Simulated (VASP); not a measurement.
# Si4Ru (I4_1/amd) in VASP: single point with PBE

Aim: the single point of Si4Ru with PBE.

Program: VASP 6.6.1. These are calculated values, not measurements. Logs are shortened: lines on timing, memory, paths and dates and some standing lists are left out, and cuts for length are marked.

### 1 The cell of the first run

Symmetry: I4_1/amd, No. 141, tetragonal system. The conventional cell has a = 7.293 Å, b = 7.293 Å, c = 5.856 Å, α = 90.00°, β = 90.00°, γ = 90.00°. Si (site symmetry m) has 2 Ru at 2.41 to 2.47 Å and 13 Si at 2.51 to 3.65 Å within 3.7 Å. Ru (site symmetry -4m2) has 8 Si at 2.41 to 2.47 Å within 3.2 Å.

The cell was generated, and may not be a known phase.

### 2 Single point, PBE, collinear spin, ferromagnetic start

File INCAR:

```
SYSTEM = Si4Ru
ALGO = Normal
EDIFF = 1E-6
ENCUT = 500
GGA = PE
GGA_COMPAT = .False.
ISIF = 2
ISMEAR = 0
ISPIN = 2
LASPH = .True.
LCHARG = .False.
LMAXMIX = 4
LORBIT = 11
LREAL = .False.
LWAVE = .False.
MAGMOM = 0 0 0 0 0 0 0 0 1 1
NBANDS = 45
NELM = 200
PREC = Accurate
SIGMA = 0.1
```

File KPOINTS:

```
k-points
0
Gamma
  4 4 4
  0 0 0
```

File POSCAR:

```
Si4Ru
1.0
   -3.6463050260      3.6463050260      2.9278707702
    3.6463050260     -3.6463050260      2.9278707702
    3.6463050260      3.6463050260     -2.9278707702
Si Ru
8 2
Direct
    0.0365080946      0.8564337669      0.1800743277
    0.0736405608      0.3935662331      0.6800743277
    0.6064337669      0.9263594392      0.3199256723
    0.6763594392      0.8564337669      0.8199256723
    0.1435662331      0.3236405608      0.1800743277
    0.7134919054      0.3935662331      0.3199256723
    0.6064337669      0.2865080946      0.6800743277
    0.1435662331      0.9634919054      0.8199256723
    0.5000000000      0.5000000000      0.0000000000
    0.2500000000      0.7500000000      0.5000000000
```

Potentials or basis: VASP PAW PBE potentials, release 64 (Si, Ru_pv).

The run is started by

```
> cat potpaw_PBE.64/Si/POTCAR potpaw_PBE.64/Ru_pv/POTCAR > POTCAR
> mpirun -np 1 vasp_std > vasp.out
```

OUTCAR:

```text
SYSTEM = Si4Ru
   EDIFF = 1E-6
   ENCUT = 500
   GGA = PE
   ISIF = 2
   ISMEAR = 0
   ISPIN = 2
   LASPH = .True.
   LORBIT = 11
   LREAL = .False.
   NELM = 200
   PREC = Accurate

 ion  position               nearest neighbor table
   1  0.037  0.856  0.180-  10 2.41   9 2.47   8 2.51   5 2.51   4 2.63   6 2.90   3 3.05   7 3.05
                             7 3.05   3 3.05
   2  0.074  0.394  0.680-   9 2.41  10 2.47   3 2.51   7 2.51   6 2.63   4 2.90   8 3.05   5 3.05
                             5 3.05   8 3.05
   3  0.606  0.926  0.320-   9 2.41  10 2.47   2 2.51   6 2.51   7 2.63   5 2.90   1 3.05   4 3.05
                             4 3.05   1 3.05
   4  0.676  0.856  0.820-  10 2.41   9 2.47   5 2.51   8 2.51   1 2.63   2 2.90   7 3.05   3 3.05
                             3 3.05   7 3.05
   5  0.144  0.324  0.180-  10 2.41   9 2.47   4 2.51   1 2.51   8 2.63   3 2.90   6 3.05   2 3.05
                             2 3.05   6 3.05
   6  0.713  0.394  0.320-   9 2.41  10 2.47   7 2.51   3 2.51   2 2.63   1 2.90   5 3.05   8 3.05
                             8 3.05   5 3.05
   7  0.606  0.287  0.680-   9 2.41  10 2.47   6 2.51   2 2.51   3 2.63   8 2.90   4 3.05   1 3.05
                             1 3.05   4 3.05
   8  0.144  0.963  0.820-  10 2.41   9 2.47   1 2.51   4 2.51   5 2.63   7 2.90   2 3.05   6 3.05
                             6 3.05   2 3.05
   9  0.500  0.500  0.000-   6 2.41   7 2.41   2 2.41   3 2.41   4 2.47   5 2.47   1 2.47   8 2.47

  10  0.250  0.750  0.500-   1 2.41   8 2.41   5 2.41   4 2.41   3 2.47   2 2.47   7 2.47   6 2.47

  LATTYP: Found a body centered tetragonal cell.
 ALAT       =     7.2926100520
 C/A-ratio  =     0.8029692385

  Lattice vectors:

 A1 = (  -3.6463050260,   3.6463050260,   2.9278707702)
 A2 = (   3.6463050260,  -3.6463050260,   2.9278707702)
 A3 = (   3.6463050260,   3.6463050260,  -2.9278707702)

Analysis of symmetry for initial positions (statically):
=====================================================================
 Subroutine PRICEL returns:
 Original cell was already a primitive cell.

 Routine SETGRP: Setting up the symmetry group for a
 body centered tetragonal supercell.

 Subroutine GETGRP returns: Found 16 space group operations
 (whereof  8 operations were pure point group operations)
 out of a pool of 16 trial point group operations.

The static configuration has the point symmetry D_2d.
 The point group associated with its full space group is D_4h.

Analysis of symmetry for dynamics (positions and initial velocities):
=====================================================================
 Subroutine PRICEL returns:
 Original cell was already a primitive cell.

 Routine SETGRP: Setting up the symmetry group for a
 body centered tetragonal supercell.

 Subroutine GETGRP returns: Found 16 space group operations
 (whereof  8 operations were pure point group operations)
 out of a pool of 16 trial point group operations.

The dynamic configuration has the point symmetry D_2d.
 The point group associated with its full space group is D_4h.

Analysis of structural, dynamic, and magnetic symmetry:
=====================================================================
 Subroutine PRICEL returns:
 Original cell was already a primitive cell.

 Routine SETGRP: Setting up the symmetry group for a
 body centered tetragonal supercell.

 Subroutine GETGRP returns: Found 16 space group operations
 (whereof  8 operations were pure point group operations)
 out of a pool of 16 trial point group operations.

The overall configuration has the point symmetry D_2d.
 The point group associated with its full space group is D_4h.

 Subroutine INISYM returns: Found 16 space group operations
 (whereof  8 operations are pure point group operations),
 and found     1 'primitive' translations

----------------------------------------------------------------------------------------

                                     Primitive cell

  volume of cell :     155.7105

  direct lattice vectors                    reciprocal lattice vectors
    -3.646305026  3.646305026  2.927870770     0.000000000  0.137125116  0.170772565
     3.646305026 -3.646305026  2.927870770     0.137125116  0.000000000  0.170772565
     3.646305026  3.646305026 -2.927870770     0.137125116  0.137125116  0.000000000

  length of vectors
     5.929882624  5.929882624  5.929882624     0.219012708  0.219012708  0.193924199

  position of ions in fractional coordinates (direct lattice)
     0.036508095  0.856433767  0.180074328
     0.073640561  0.393566233  0.680074328
     0.606433767  0.926359439  0.319925672
     0.676359439  0.856433767  0.819925672
     0.143566233  0.323640561  0.180074328
     0.713491905  0.393566233  0.319925672
     0.606433767  0.286508095  0.680074328
     0.143566233  0.963491905  0.819925672
     0.500000000  0.500000000  0.000000000
     0.250000000  0.750000000  0.500000000

  ion indices of the primitive-cell ions
   primitive index   ion index
                 1           1
                 2           2
[... 27 lines left out ...]
  Shift w.r.t. Gamma in fractional coordinates (k-lattice)
     0.000000000  0.000000000  0.000000000

 Subroutine IBZKPT returns following result:
 ===========================================

 Found     13 irreducible k-points:

 Following reciprocal coordinates:
            Coordinates               Weight
  0.000000  0.000000  0.000000      1.000000
  0.250000  0.000000  0.000000      8.000000
  0.500000  0.000000  0.000000      4.000000
  0.250000  0.250000  0.000000      8.000000
  0.500000  0.250000 -0.000000     16.000000
 -0.250000  0.250000  0.000000      4.000000
  0.500000  0.500000  0.000000      2.000000
  0.250000  0.250000  0.250000      2.000000
 -0.250000  0.250000  0.250000      4.000000
  0.500000  0.500000  0.250000      4.000000
 -0.250000  0.500000  0.250000      8.000000
 -0.250000 -0.250000  0.250000      2.000000
  0.500000  0.500000  0.500000      1.000000
   k-points           NKPTS =     13   k-points in BZ     NKDIM =     13   number of bands    NBANDS=     45
   number of dos      NEDOS =    301   number of ions     NIONS =     10
   total plane-waves  NPLWV = 110592
   dimension x,y,z NGX =    48 NGY =   48 NGZ =   48
   dimension x,y,z NGXF=    96 NGYF=   96 NGZF=   96
   ions per type =               8   2
   NGX,Y,Z   is equivalent  to a cutoff of  13.46, 13.46, 13.46 a.u.
   NGXF,Y,Z  is equivalent  to a cutoff of  26.91, 26.91, 26.91 a.u.
 SYSTEM =  Si4Ru
   PREC   = accura    normal or accurate (medium, high low for compatibility)
   ISTART =      0    job   : 0-new  1-cont  2-samecut
   ICHARG =      2    charge: 1-file 2-atom 10-const
   ISPIN  =      2    spin polarized calculation?
   LNONCOLLINEAR =      F non collinear calculations
   LSORBIT =      F    spin-orbit coupling
   LASPH  =      T    aspherical Exc in radial PAW
   ENCUT  =  500.0 eV  36.75 Ry    6.06 a.u.  10.81 10.81 10.81*2*pi/ulx,y,z
   NELM   =    200;   NELMIN=  2; NELMDL= -5     # of ELM steps
   EDIFF  = 0.1E-05   stopping-criterion for ELM
   LREAL  =      F    real-space projection
[... 7 lines left out ...]
   TEBEG  =    0.0;   TEEND  =   0.0 temperature during run
   PSTRESS=    0.0 pullay stress
   NELECT =      60.0000    total number of electrons
   NUPDOWN=      -1.0000    fix difference up-down
   EMIN   =  10.00;   EMAX   =-10.00  energy-range for DOS
   EFERMI =   0.00;   METHOD = LEGACY
   ISMEAR =     0;   SIGMA  =   0.10  broadening in eV -4-tet -1-fermi 0-gaus
   EFERMI_NEDOS =   21; number of points for ismear=-14 and -15
   IALGO  =     38    algorithm
   IMIX   =      4    mixing-type and parameters
     AMIX     =   0.40;   BMIX     =  1.00
     AMIX_MAG =   1.60;   BMIX_MAG =  1.00
  volume/ion in A,a.u.               =      15.57       105.08
  Fermi-wavevector in a.u.,A,eV,Ry     =   1.191295  2.251221 19.309165  1.419184
  Thomas-Fermi vector in A             =   2.327360
   LORBIT       =     11    0 simple, 1 ext, 2 COOP (PROOUT), +10 PAW based schemes
   GGA     = PE    functional components
   LHFCALC =     F    Hartree Fock is set to
   AEXX    =    0.0000 exact exchange contribution
   IVDW    =     0    specifies the selected vdW correction
   LEPSILON=     F    determine dielectric tensor
   LRPA    =     F    only Hartree local field effects (RPA)
 spin polarized calculation
 Gauss-broadening in eV      SIGMA  =   0.10
  energy-cutoff  :      500.00
  volume of cell :      155.71
 maximum number of plane-waves:      3970
 NGX is ok and might be reduce to    48
   NGX = 21   NGY = 21   NGZ = 21

 number of electron      60.0000006 magnetization       0.0006227

 number of electron      60.0000006 magnetization      -0.0001589

 Free energy of the ion-electron system (eV)
  ---------------------------------------------------
  ext. energy  EPLUGINS =         0.00000000
  ---------------------------------------------------
  free energy    TOTEN  =       -62.41729989 eV

  energy without entropy =      -62.40319975  energy(sigma->0) =      -62.41024982

 E-fermi :   9.0211     XC(G=0): -11.1914

 val. band max:        8.9348151041   @ k =  -0.2500  -0.2500   0.2500
 cond. band min:       9.0218400310   @ k =   0.5000   0.5000   0.0000
 fundamental gap:      0.0870249269
 Fermi energy:         9.0211393726

 spin component 1

 k-point     1 :       0.0000    0.0000    0.0000
  band No.  band energies     occupation
      1     -33.6097      1.00000
      2     -33.6087      1.00000
      3     -33.4941      1.00000
      4     -33.4941      1.00000
      5     -33.4850      1.00000
      6     -33.4850      1.00000
[... 574 lines left out ...]
     41      12.7901      0.00000
     42      12.7901      0.00000
 Fermi energy:         9.0211393726

 spin component 2

 k-point     1 :       0.0000    0.0000    0.0000
  band No.  band energies     occupation
      1     -33.6095      1.00000
      2     -33.6085      1.00000
      3     -33.4939      1.00000
      4     -33.4939      1.00000
      5     -33.4849      1.00000
      6     -33.4849      1.00000
[... 574 lines left out ...]
     41      12.7900      0.00000
     42      12.7900      0.00000
 [bands above 42 left out]

------------------------ aborting loop because EDIFF is reached ----------------------------------------

  FORCE on cell =-STRESS in cart. coord.  units (eV):
  Direction    XX          YY          ZZ          XY          YZ          ZX
  --------------------------------------------------------------------------------------
  -------------------------------------------------------------------------------------
  Total       -0.3086713     -0.3086713      0.8837499      0.0000000      0.0000000      0.0000000
  in kB       -3.1760619     -3.1760619      9.0933116      0.0000000      0.0000000      0.0000000
  external PRESSURE =       0.9137293 kB  Pullay stress =       0.0000000 kB

 VOLUME and BASIS-vectors are now :
 -----------------------------------------------------------------------------
  energy-cutoff  :      500.00
  volume of cell :      155.71
      direct lattice vectors                 reciprocal lattice vectors
    -3.646305026  3.646305026  2.927870770     0.000000000  0.137125116  0.170772565
     3.646305026 -3.646305026  2.927870770     0.137125116  0.000000000  0.170772565
     3.646305026  3.646305026 -2.927870770     0.137125116  0.137125116  0.000000000

 POSITION                                       TOTAL-FORCE (eV/Angst)
 -----------------------------------------------------------------------------------
      3.64631     -2.33309      2.08718        -0.000000     -0.097781      0.210358
      3.64631      1.31321     -0.62325        -0.000000     -0.097781     -0.210358
      2.33309      0.00000      3.55112         0.097781      0.000000      0.210358
      3.64631      2.33309      2.08718        -0.000000      0.097781      0.210358
      1.31321     -0.00000      0.84069        -0.097781     -0.000000     -0.210358
      0.00000      2.33309      2.30462        -0.000000      0.097781     -0.210358
      1.31321      3.64631      0.62325        -0.097781     -0.000000      0.210358
      5.97940      0.00000      0.84069         0.097781     -0.000000     -0.210358
      0.00000      0.00000      2.92787        -0.000000     -0.000000     -0.000000
      3.64631      0.00000      1.46394        -0.000000     -0.000000     -0.000000
 -----------------------------------------------------------------------------------
    total drift:                                0.000000     -0.000000     -0.000000

  FREE ENERGIE OF THE ION-ELECTRON SYSTEM (eV)
  ---------------------------------------------------
  free  energy   TOTEN  =       -62.4172998855 eV

  energy  without entropy=      -62.4031997460  energy(sigma->0) =      -62.41024982

 total charge

# of ion       s       p       d       tot
------------------------------------------
    1        0.782   0.797   0.000   1.579
    2        0.782   0.797   0.000   1.579
    3        0.782   0.797   0.000   1.579
    4        0.782   0.797   0.000   1.579
    5        0.782   0.797   0.000   1.579
    6        0.782   0.797   0.000   1.579
    7        0.782   0.797   0.000   1.579
    8        0.782   0.797   0.000   1.579
    9        0.403   6.349   6.280  13.032
   10        0.403   6.349   6.280  13.032
--------------------------------------------------
tot          7.062  19.074  12.560  38.696

 magnetization (x)

# of ion       s       p       d       tot
------------------------------------------
    1       -0.000   0.000   0.000   0.000
    2       -0.000   0.000   0.000   0.000
    3       -0.000   0.000   0.000   0.000
    4       -0.000   0.000   0.000   0.000
    5       -0.000   0.000   0.000   0.000
    6       -0.000   0.000   0.000   0.000
    7       -0.000   0.000   0.000   0.000
    8       -0.000   0.000   0.000   0.000
    9       -0.000  -0.000  -0.000  -0.000
   10       -0.000  -0.000  -0.000  -0.000
--------------------------------------------------
tot         -0.000  -0.000  -0.000  -0.000
```

Wall time 5.9 min (1 thread of Oxide Virtual Turin-like, shared host); peak memory 0.41 GiB.

What came out:

- Free energy: -62.4173 eV
- Pressure: 0.1 GPa
- Largest force: 0.232 eV/Å
- Band gap on the k mesh: zero (filled and empty bands overlap)
- Net moment: 0.00 μB per cell
- Valence electrons inside the program's atomic spheres: Si 1.58; Ru 13.03

Forces on the atoms (eV/Å):
```
Si   0.000 -0.098  0.210
Si   0.000 -0.098 -0.210
Si   0.098  0.000  0.210
Si   0.000  0.098  0.210
Si  -0.098  0.000 -0.210
Si   0.000  0.098 -0.210
Si  -0.098  0.000  0.210
Si   0.098  0.000 -0.210
Ru   0.000  0.000  0.000
Ru   0.000  0.000  0.000
```

The gap in the log of VASP goes by the Fermi energy; the results here count the filled bands.